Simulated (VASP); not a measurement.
# AlRu in VASP: single point with PBE

Aim: the single point of AlRu with PBE.

All numbers are computed with VASP 6.6.1; they aren't measurements. Logs are shortened: lines on timing, memory, paths and dates and some standing lists are left out, and cuts for length are marked.

## Step 1: The cell of the first run

The cell holds a slab with vacuum, 4 atoms: a = 2.992 Å, b = 2.992 Å, c = 23.487 Å, α = 90.00°, β = 90.00°, γ = 90.00°.

## Step 2: Single point, PBE

File INCAR:

```
SYSTEM = AlRu
PREC     = Accurate       ! precision mode
ENCUT    = 400            ! plane-wave cutoff, eV
EDIFF    = 1E-6           ! SCF threshold, eV
ISMEAR   = -1             ! smearing method
SIGMA    = 0.1            ! smearing width, eV
LREAL    = .FALSE.        ! projectors in reciprocal space
LASPH    = .TRUE.         ! aspherical terms in the spheres
NELM     = 120            ! most SCF steps
ALGO     = Normal         ! electronic algorithm
ISIF     = 2              ! what is computed and relaxed
LWAVE    = .FALSE.        ! write WAVECAR
LCHARG   = .FALSE.        ! write CHGCAR
LDIPOL   = .TRUE.       
IDIPOL   = 3            
DIPOL    = 0.5 0.5 0.500
GGA      = PE             ! functional
NBANDS   = 25             ! bands
GGA_COMPAT= .FALSE.      
NELMDL   = -8
```

File KPOINTS:

```
Automatic mesh
0
G
  6 6 1
  0 0 0
```

File POSCAR:

```
AlRu
1.0
    2.9916000000      0.0000000000      0.0000000000
    0.0000000000      2.9916000000      0.0000000000
    0.0000000000      0.0000000000     23.4874000000
Al Ru
2 2
Direct
    0.0000000000      0.0000000000      0.4044721851
    0.0000000000      0.0000000000      0.5318426050
    0.5000000000      0.5000000000      0.4681573950
    0.5000000000      0.5000000000      0.5955278149
```

Potentials or basis: VASP PAW PBE potentials, release 64 (Al, Ru_pv).

Command:

```sh
$ cat potpaw_PBE.64/Al/POTCAR potpaw_PBE.64/Ru_pv/POTCAR > POTCAR
$ mpirun -np 1 vasp_std > vasp.out
```

OUTCAR:

```text
SYSTEM = AlRu
   PREC = Accurate
   ENCUT = 400
   EDIFF = 1E-6
   ISMEAR = -1
   LREAL = .FALSE.
   LASPH = .TRUE.
   NELM = 120
   ISIF = 2
   GGA = PE
   NELMDL = -8

 ion  position               nearest neighbor table
   1  0.000  0.000  0.404-   3 2.59   3 2.59   3 2.59   3 2.59   2 2.99
   2  0.000  0.000  0.532-   4 2.59   4 2.59   4 2.59   4 2.59   3 2.59   3 2.59   3 2.59   3 2.59
                             1 2.99
   3  0.500  0.500  0.468-   1 2.59   1 2.59   1 2.59   1 2.59   2 2.59   2 2.59   2 2.59   2 2.59
                             4 2.99
   4  0.500  0.500  0.596-   2 2.59   2 2.59   2 2.59   2 2.59   3 2.99

  LATTYP: Found a simple tetragonal cell.
 ALAT       =     2.9916000000
 C/A-ratio  =     7.8511164594

  Lattice vectors:

 A1 = (   2.9916000000,   0.0000000000,   0.0000000000)
 A2 = (   0.0000000000,   2.9916000000,   0.0000000000)
 A3 = (   0.0000000000,   0.0000000000,  23.4874000000)

Analysis of symmetry for initial positions (statically):
=====================================================================
 Subroutine PRICEL returns:
 Original cell was already a primitive cell.

 Routine SETGRP: Setting up the symmetry group for a
 simple tetragonal supercell.

 Subroutine GETGRP returns: Found  8 space group operations
 (whereof  8 operations were pure point group operations)
 out of a pool of 16 trial point group operations.

The static configuration has the point symmetry C_4v.

Analysis of symmetry for dynamics (positions and initial velocities):
=====================================================================
 Subroutine PRICEL returns:
 Original cell was already a primitive cell.

 Routine SETGRP: Setting up the symmetry group for a
 simple tetragonal supercell.

 Subroutine GETGRP returns: Found  8 space group operations
 (whereof  8 operations were pure point group operations)
 out of a pool of 16 trial point group operations.

The dynamic configuration has the point symmetry C_4v.

 Subroutine INISYM returns: Found  8 space group operations
 (whereof  8 operations are pure point group operations),
 and found     1 'primitive' translations

----------------------------------------------------------------------------------------

                                     Primitive cell

  volume of cell :     210.2045

  direct lattice vectors                    reciprocal lattice vectors
     2.991600000  0.000000000  0.000000000     0.334269287  0.000000000  0.000000000
     0.000000000  2.991600000  0.000000000     0.000000000  0.334269287  0.000000000
     0.000000000  0.000000000 23.487400000     0.000000000  0.000000000  0.042576019

  length of vectors
     2.991600000  2.991600000 23.487400000     0.334269287  0.334269287  0.042576019

  position of ions in fractional coordinates (direct lattice)
     0.000000000  0.000000000  0.404472185
     0.000000000  0.000000000  0.531842605
     0.500000000  0.500000000  0.468157395
     0.500000000  0.500000000  0.595527815

  ion indices of the primitive-cell ions
   primitive index   ion index
                 1           1
                 2           2
                 3           3
                 4           4

----------------------------------------------------------------------------------------

 KPOINTS: Automatic mesh

Automatic generation of k-mesh.
 Grid dimensions read from file:
 generate k-points for:    6    6    1

 Generating k-lattice:

  Cartesian coordinates                     Fractional coordinates (reciprocal lattice)
     0.055711548  0.000000000  0.000000000     0.166666667  0.000000000  0.000000000
     0.000000000  0.055711548  0.000000000     0.000000000  0.166666667  0.000000000
     0.000000000  0.000000000  0.042576019     0.000000000  0.000000000  1.000000000

  Length of vectors
     0.055711548  0.055711548  0.042576019

  Shift w.r.t. Gamma in fractional coordinates (k-lattice)
     0.000000000  0.000000000  0.000000000

 Subroutine IBZKPT returns following result:
 ===========================================

 Found     10 irreducible k-points:

 Following reciprocal coordinates:
            Coordinates               Weight
  0.000000  0.000000  0.000000      1.000000
  0.166667  0.000000  0.000000      4.000000
  0.333333  0.000000  0.000000      4.000000
  0.500000  0.000000  0.000000      2.000000
  0.166667  0.166667  0.000000      4.000000
  0.333333  0.166667  0.000000      8.000000
  0.500000  0.166667  0.000000      4.000000
  0.333333  0.333333  0.000000      4.000000
  0.500000  0.333333  0.000000      4.000000
  0.500000  0.500000  0.000000      1.000000
   k-points           NKPTS =     10   k-points in BZ     NKDIM =     10   number of bands    NBANDS=     25
   number of dos      NEDOS =    301   number of ions     NIONS =      4
   total plane-waves  NPLWV =  64000
   dimension x,y,z NGX =    20 NGY =   20 NGZ =  160
   dimension x,y,z NGXF=    40 NGYF=   40 NGZF=  320
   ions per type =               2   2
   NGX,Y,Z   is equivalent  to a cutoff of  11.11, 11.11, 11.32 a.u.
   NGXF,Y,Z  is equivalent  to a cutoff of  22.23, 22.23, 22.65 a.u.
 SYSTEM =  AlRu
   PREC   = accura    normal or accurate (medium, high low for compatibility)
   ISTART =      0    job   : 0-new  1-cont  2-samecut
   ICHARG =      2    charge: 1-file 2-atom 10-const
   ISPIN  =      1    spin polarized calculation?
   LNONCOLLINEAR =      F non collinear calculations
   LSORBIT =      F    spin-orbit coupling
   LASPH  =      T    aspherical Exc in radial PAW
   ENCUT  =  400.0 eV  29.40 Ry    5.42 a.u.   4.88  4.88 38.30*2*pi/ulx,y,z
   NELM   =    120;   NELMIN=  2; NELMDL= -8     # of ELM steps
   EDIFF  = 0.1E-05   stopping-criterion for ELM
   LREAL  =      F    real-space projection
   EDIFFG = 0.1E-04   stopping-criterion for IOM
   NSW    =      0    number of steps for IOM
   IBRION =     -1    ionic relax: 0-MD 1-quasi-New 2-CG
   NFREE  =      0    steps in history (QN), initial steepest desc. (CG)
   ISIF   =      2    stress and relaxation
   ISYM   =      2    0-nonsym 1-usesym 2-fastsym
   POTIM  = 0.5000    time-step for ionic-motion
   TEBEG  =    0.0;   TEEND  =   0.0 temperature during run
   PSTRESS=    0.0 pullay stress
   NELECT =      34.0000    total number of electrons
   NUPDOWN=      -1.0000    fix difference up-down
   EMIN   =  10.00;   EMAX   =-10.00  energy-range for DOS
   EFERMI =   0.00;   METHOD = LEGACY
   ISMEAR =    -1;   SIGMA  =   0.10  broadening in eV -4-tet -1-fermi 0-gaus
   EFERMI_NEDOS =   21; number of points for ismear=-14 and -15
   IALGO  =     38    algorithm
   IMIX   =      4    mixing-type and parameters
     AMIX     =   0.40;   BMIX     =  1.00
     AMIX_MAG =   1.60;   BMIX_MAG =  1.00
  volume/ion in A,a.u.               =      52.55       354.63
  Fermi-wavevector in a.u.,A,eV,Ry     =   0.891977  1.685593 10.825115  0.795624
  Thomas-Fermi vector in A             =   2.013867
   LORBIT       =      0    0 simple, 1 ext, 2 COOP (PROOUT), +10 PAW based schemes
   GGA     = PE    functional components
   LHFCALC =     F    Hartree Fock is set to
   AEXX    =    0.0000 exact exchange contribution
   IVDW    =     0    specifies the selected vdW correction
   LEPSILON=     F    determine dielectric tensor
   LRPA    =     F    only Hartree local field effects (RPA)
 non-spin polarized calculation
  energy-cutoff  :      400.00
  volume of cell :      210.20
 maximum number of plane-waves:      3844
 NGX is ok and might be reduce to    20

 dipolmoment           0.000000      0.000000     -0.011709 electrons x Angstroem

 number of electron      33.9999978 magnetization

 dipolmoment           0.000000      0.000000      0.052049 electrons x Angstroem

 Free energy of the ion-electron system (eV)
  ---------------------------------------------------
  ext. energy  EPLUGINS =         0.00000000
  ---------------------------------------------------
  free energy    TOTEN  =       -25.26530737 eV

  energy without entropy =      -25.10292118  energy(sigma->0) =      -25.18411427

 E-fermi :   0.0265     XC(G=0):  -4.2150

 val. band max:        0.0149649148   @ k =   0.1667   0.0000   0.0000
 cond. band min:       0.1076322058   @ k =   0.0000   0.0000   0.0000
 fundamental gap:      0.0926672910
 Fermi energy:         0.0264626243

 k-point     1 :       0.0000    0.0000    0.0000
  band No.  band energies     occupation
      1     -42.0805      2.00000
      2     -41.8883      2.00000
      3     -41.8883      2.00000
      4     -41.8405      2.00000
      5     -41.6936      2.00000
      6     -41.6936      2.00000
[... 17 lines left out ...]
     24       4.8522      0.00000
     25       5.4457      0.00000

 k-point     2 :       0.1667    0.0000    0.0000
  band No.  band energies     occupation
      1     -42.0747      2.00000
      2     -41.9402      2.00000
      3     -41.8837      2.00000
      4     -41.8357      2.00000
      5     -41.7420      2.00000
      6     -41.6895      2.00000
[... 17 lines left out ...]
     24       4.5732      0.00000
     25       5.4613      0.00000

 k-point     3 :       0.3333    0.0000    0.0000
  band No.  band energies     occupation
      1     -42.0631      2.00000
      2     -42.0431      2.00000
      3     -41.8750      2.00000
      4     -41.8385      2.00000
      5     -41.8262      2.00000
      6     -41.6816      2.00000
[... 160 lines left out ...]
 k-point     9 :       0.5000    0.3333    0.0000
  band No.  band energies     occupation
      1     -42.0751      2.00000
      2     -42.0416      2.00000
      3     -42.0196      2.00000
      4     -41.8696      2.00000
      5     -41.8181      2.00000
      6     -41.8080      2.00000
[... 17 lines left out ...]
     24       5.6316      0.00000
     25       5.9103      0.00000

 k-point    10 :       0.5000    0.5000    0.0000
  band No.  band energies     occupation
      1     -42.0688      2.00000
      2     -42.0688      2.00000
      3     -42.0364      2.00000
      4     -41.8642      2.00000
      5     -41.8642      2.00000
      6     -41.8037      2.00000
[... 17 lines left out ...]
     24       5.1120      0.00000
     25       5.1810      0.00000

------------------------ aborting loop because EDIFF is reached ----------------------------------------

 vacuum level on the upper side and lower side of the slab       (xc-potential included)         0.452        -0.639

  FORCE on cell =-STRESS in cart. coord.  units (eV):
  Direction    XX          YY          ZZ          XY          YZ          ZX
  --------------------------------------------------------------------------------------
  -------------------------------------------------------------------------------------
  Total       -3.0232860     -3.0232860     -2.9392648      0.0000000      0.0000000      0.0000000
  in kB      -23.0434669    -23.0434669    -22.4030580      0.0000000      0.0000000      0.0000000
  external PRESSURE =     -22.8299972 kB  Pullay stress =       0.0000000 kB

 VOLUME and BASIS-vectors are now :
 -----------------------------------------------------------------------------
  energy-cutoff  :      400.00
  volume of cell :      210.20
      direct lattice vectors                 reciprocal lattice vectors
     2.991600000  0.000000000  0.000000000     0.334269287  0.000000000  0.000000000
     0.000000000  2.991600000  0.000000000     0.000000000  0.334269287  0.000000000
     0.000000000  0.000000000 23.487400000     0.000000000  0.000000000  0.042576019

 POSITION                                       TOTAL-FORCE (eV/Angst)
 -----------------------------------------------------------------------------------
      0.00000      0.00000      9.50000         0.000000     -0.000000      1.221276
      0.00000      0.00000     12.49160         0.000000      0.000000      0.352435
      1.49580      1.49580     10.99580        -0.000000      0.000000     -1.088751
      1.49580      1.49580     13.98740         0.000000      0.000000     -0.484961
 -----------------------------------------------------------------------------------
    total drift:                               -0.000000      0.000000     -0.000756

  FREE ENERGIE OF THE ION-ELECTRON SYSTEM (eV)
  ---------------------------------------------------
  free  energy   TOTEN  =       -25.2653073684 eV

  energy  without entropy=      -25.1029211764  energy(sigma->0) =      -25.18411427

 vacuum level on the upper side and lower side of the slab         4.243         3.177
```

Run time: 55 s. Hardware: 1 thread of Intel Xeon 8481C, shared host; peak memory 0.25 GiB.

Results:

```
Free energy            : -25.2653 eV
Largest force          : 1.221 eV/Å
Band gap on the k mesh : zero (bands 17 and 18 overlap by 1.65 eV)
```

Forces on the atoms (eV/Å):
```
Al   0.000  0.000  1.221
Al   0.000  0.000  0.352
Ru   0.000  0.000 -1.089
Ru   0.000  0.000 -0.485
```

Levels at points of the mesh, in eV from the Fermi level:
```csv
k point,band 14,band 15,band 16,band 17,band 18,band 19,band 20,band 21
"(0.00, 0.00, 0.00)",-1.24,-0.10,-0.08,-0.08,0.08,0.13,0.64,3.02
"(0.50, 0.00, 0.00)",-1.59,-0.84,-0.74,-0.06,0.19,0.22,1.01,1.97
"(0.50, 0.50, 0.00)",0.21,0.22,0.22,1.42,1.46,1.70,3.51,3.51
```

The gap in the log of VASP goes by the Fermi energy; the results here count the filled bands.